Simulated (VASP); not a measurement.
A run of VASP 6.6.1 is set up as follows.

File INCAR:

```
SYSTEM = As
PREC     = Accurate       ! precision mode
ENCUT    = 520            ! plane-wave cutoff, eV
EDIFF    = 1E-6           ! SCF threshold, eV
ISMEAR   = -1             ! smearing method
SIGMA    = 0.05           ! smearing width, eV
LREAL    = .False.        ! projectors in reciprocal space
LASPH    = .True.         ! aspherical terms in the spheres
NELM     = 80             ! most SCF steps
ALGO     = Normal         ! electronic algorithm
ISIF     = 2              ! what is computed and relaxed
LWAVE    = .False.        ! write WAVECAR
LCHARG   = .True.         ! write CHGCAR
GGA      = PE             ! functional
LELF     = .True.         ! ELF
LVHAR    = .True.       
NBANDS   = 8              ! bands
```

Contents of KPOINTS:

```
regular mesh
0
Gamma
  16 16 16
  0 0 0
```

POSCAR

```
As
1.0
   -1.6714935086      1.6714935086      1.7092427942
    1.6714935086     -1.6714935086      1.7092427942
    1.6714935086      1.6714935086     -1.7092427942
As
1
Direct
    0.0000000000      0.0000000000      0.0000000000
```

Potentials or basis: VASP PAW PBE potentials, release 64 (As).

Command:

```bash
$ cat potpaw_PBE.64/As/POTCAR > POTCAR
$ mpirun -np 1 vasp_std > vasp.out
```

Task: Predict the pressure.

Result: 0.0 GPa.

Stress tensor (GPa, compression positive):
```
 0.32  0.00  0.00
 0.00  0.32  0.00
 0.00  0.00 -0.54
```

Cost: the PBE single point behind this took 22 s (wall time) on one MPI rank of Intel Xeon Platinum 8259CL (Skylake/Cascade Lake). The host was shared with other jobs, which can slow a run.
